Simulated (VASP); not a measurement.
# B3As4 (P6/mmm) in VASP: a series of runs, part 2 of 2

VASP 6.6.1.

## Step 3: Single point, PBE

This run uses another cell than the first one, of 24.29 Å³/atom.

The input, INCAR:

```
PREC = Accurate
ENCUT = 500
EDIFF = 1E-6
ISMEAR = 0
SIGMA = 0.2
LREAL = False
LASPH = True
NELM = 120
ALGO = Normal
ISIF = 2
LWAVE = False
LCHARG = False
GGA = PE
NBANDS = 24
GGA_COMPAT = False
```

The input, KPOINTS:

```
regular mesh
0
Gamma
  5 5 2
```

The input, POSCAR:

```
B3As4
1.0
    5.3850091458      0.0000000000      0.0000000000
   -2.6925045729      4.6635547199      0.0000000000
    0.0000000000      0.0000000000      6.7699683205
B As
3 4
Direct
    0.0000000000      0.0000000000      0.7673894002
    0.0000000000      0.0000000000      0.2326105998
    0.0000000000      0.0000000000      0.0000000000
    0.5000000000      0.0000000000      0.0000000000
    0.0000000000      0.5000000000      0.0000000000
    0.5000000000      0.5000000000      0.0000000000
    0.0000000000      0.0000000000      0.5000000000
```

Potentials or basis: VASP PAW PBE potentials, release 64 (B, As).

Launch:

```sh
cat potpaw_PBE.64/B/POTCAR potpaw_PBE.64/As/POTCAR > POTCAR
mpirun -np 1 vasp_std > vasp.out
```

OUTCAR:

```text
PREC = Accurate
   ENCUT = 500
   EDIFF = 1E-6
   ISMEAR = 0
   LREAL = False
   LASPH = True
   NELM = 120
   ISIF = 2
   GGA = PE

 ion  position               nearest neighbor table
   1  0.000  0.000  0.767-   3 1.57   7 1.81
   2  0.000  0.000  0.233-   3 1.57   7 1.81
   3  0.000  0.000  0.000-   1 1.57   2 1.57
   4  0.500  0.000  0.000-   5 2.69   6 2.69   6 2.69   5 2.69
   5  0.000  0.500  0.000-   6 2.69   6 2.69   4 2.69   4 2.69
   6  0.500  0.500  0.000-   5 2.69   5 2.69   4 2.69   4 2.69
   7  0.000  0.000  0.500-   1 1.81   2 1.81

  LATTYP: Found a hexagonal cell.
 ALAT       =     5.3850091458
 C/A-ratio  =     1.2571878965

  Lattice vectors:

 A1 = (   5.3850091458,   0.0000000000,   0.0000000000)
 A2 = (  -2.6925045729,   4.6635547199,   0.0000000000)
 A3 = (   0.0000000000,   0.0000000000,   6.7699683205)

Analysis of symmetry for initial positions (statically):
=====================================================================
 Subroutine PRICEL returns:
 Original cell was already a primitive cell.

 Routine SETGRP: Setting up the symmetry group for a
 hexagonal supercell.

 Subroutine GETGRP returns: Found 24 space group operations
 (whereof 24 operations were pure point group operations)
 out of a pool of 24 trial point group operations.

The static configuration has the point symmetry D_6h.

Analysis of symmetry for dynamics (positions and initial velocities):
=====================================================================
 Subroutine PRICEL returns:
 Original cell was already a primitive cell.

[... 118 lines left out ...]
   EFERMI_NEDOS =   21; number of points for ismear=-14 and -15
   IALGO  =     38    algorithm
   IMIX   =      4    mixing-type and parameters
     AMIX     =   0.40;   BMIX     =  1.00
     AMIX_MAG =   1.60;   BMIX_MAG =  1.00
  volume/ion in A,a.u.               =      24.29       163.90
  Fermi-wavevector in a.u.,A,eV,Ry     =   0.907913  1.715706 11.215358  0.824306
  Thomas-Fermi vector in A             =   2.031777
   LORBIT       =      0    0 simple, 1 ext, 2 COOP (PROOUT), +10 PAW based schemes
   GGA     = PE    functional components
   LHFCALC =     F    Hartree Fock is set to
   AEXX    =    0.0000 exact exchange contribution
   IVDW    =     0    specifies the selected vdW correction
   LEPSILON=     F    determine dielectric tensor
   LRPA    =     F    only Hartree local field effects (RPA)
 non-spin polarized calculation
 Gauss-broadening in eV      SIGMA  =   0.20
  energy-cutoff  :      500.00
  volume of cell :      170.02
 maximum number of plane-waves:      4336
 NGX is ok and might be reduce to    40

 number of electron      28.9999997 magnetization

 Free energy of the ion-electron system (eV)
  ---------------------------------------------------
  ext. energy  EPLUGINS =         0.00000000
  ---------------------------------------------------
  free energy    TOTEN  =       -31.32627541 eV

  energy without entropy =      -31.25808276  energy(sigma->0) =      -31.29217909

 E-fermi :   1.4504     XC(G=0):  -7.9388

 val. band max:        1.3312362957   @ k =   0.2000   0.2000   0.0000
 cond. band min:       1.5002966388   @ k =   0.4000   0.2000   0.5000
 fundamental gap:      0.1690603431
 Fermi energy:         1.4504056142

 k-point     1 :       0.0000    0.0000    0.0000
  band No.  band energies     occupation
      1     -12.3917      2.00000
      2     -10.2944      2.00000
      3      -7.1897      2.00000
      4      -7.1897      2.00000
      5      -6.6686      2.00000
      6      -6.2546      2.00000
[... 259 lines left out ...]
     23       5.6713      0.00000
     24       5.9191      0.00000

------------------------ aborting loop because EDIFF is reached ----------------------------------------

  FORCE on cell =-STRESS in cart. coord.  units (eV):
  Direction    XX          YY          ZZ          XY          YZ          ZX
  --------------------------------------------------------------------------------------
  -------------------------------------------------------------------------------------
  Total       -0.0077869     -0.0077869      0.4451904     -0.0000000      0.0000000      0.0000000
  in kB       -0.0733812     -0.0733812      4.1953307     -0.0000000      0.0000000      0.0000000
  external PRESSURE =       1.3495227 kB  Pullay stress =       0.0000000 kB

 VOLUME and BASIS-vectors are now :
 -----------------------------------------------------------------------------
  energy-cutoff  :      500.00
  volume of cell :      170.02
      direct lattice vectors                 reciprocal lattice vectors
     5.385009146  0.000000000  0.000000000     0.185700706  0.107214353  0.000000000
    -2.692504573  4.663554720  0.000000000     0.000000000  0.214428705  0.000000000
     0.000000000  0.000000000  6.769968321     0.000000000  0.000000000  0.147711179

 POSITION                                       TOTAL-FORCE (eV/Angst)
 -----------------------------------------------------------------------------------
      0.00000      0.00000      5.19520        -0.000000     -0.000000      0.142895
      0.00000      0.00000      1.57477         0.000000      0.000000     -0.142895
      0.00000      0.00000      0.00000        -0.000000      0.000000      0.000000
      2.69250      0.00000      0.00000        -0.000000      0.000000      0.000000
     -1.34625      2.33178      0.00000        -0.000000      0.000000      0.000000
      1.34625      2.33178      0.00000        -0.000000      0.000000      0.000000
      0.00000      0.00000      3.38498        -0.000000      0.000000      0.000000
 -----------------------------------------------------------------------------------
    total drift:                               -0.000000      0.000000     -0.000000

  FREE ENERGIE OF THE ION-ELECTRON SYSTEM (eV)
  ---------------------------------------------------
  free  energy   TOTEN  =       -31.3262754136 eV

  energy  without entropy=      -31.2580827572  energy(sigma->0) =      -31.29217909
```

stdout:

```text
POSCAR found type information on POSCAR B As
 POSCAR found :  2 types and       7 ions
 scaLAPACK will be used
 LDA part: xc-table for (Slater+PW92), standard interpolation
 POSCAR, INCAR and KPOINTS ok, starting setup
 FFT: planning ... GRIDC
 FFT: planning ... GRID_SOFT
 FFT: planning ... GRID
 WAVECAR not read
 entering main loop
```

Run time: 48 s. Hardware: 1 thread of Intel Xeon 8481C, shared host; peak memory 0.27 GiB.

Results:

```yaml
Free_energy: -31.3263 eV
Pressure: 0.1 GPa
Largest_force: 0.143 eV/Å
Band_gap_on_the_k_mesh: zero (an odd number of electrons rules out a gap without spin polarisation)
```

Forces on the atoms (eV/Å):
```
B    0.000  0.000  0.143
B    0.000  0.000 -0.143
B    0.000  0.000  0.000
As   0.000  0.000  0.000
As   0.000  0.000  0.000
As   0.000  0.000  0.000
As   0.000  0.000  0.000
```

Caveat: the k points lie up to 0.46 Å⁻¹ apart, too coarse for converged energies and pressures of a metal; an odd number of electrons without spin polarisation forces a metal; a magnetic or distorted state may lie lower.

The gap in the log of VASP goes by the Fermi energy; the results here count the filled bands.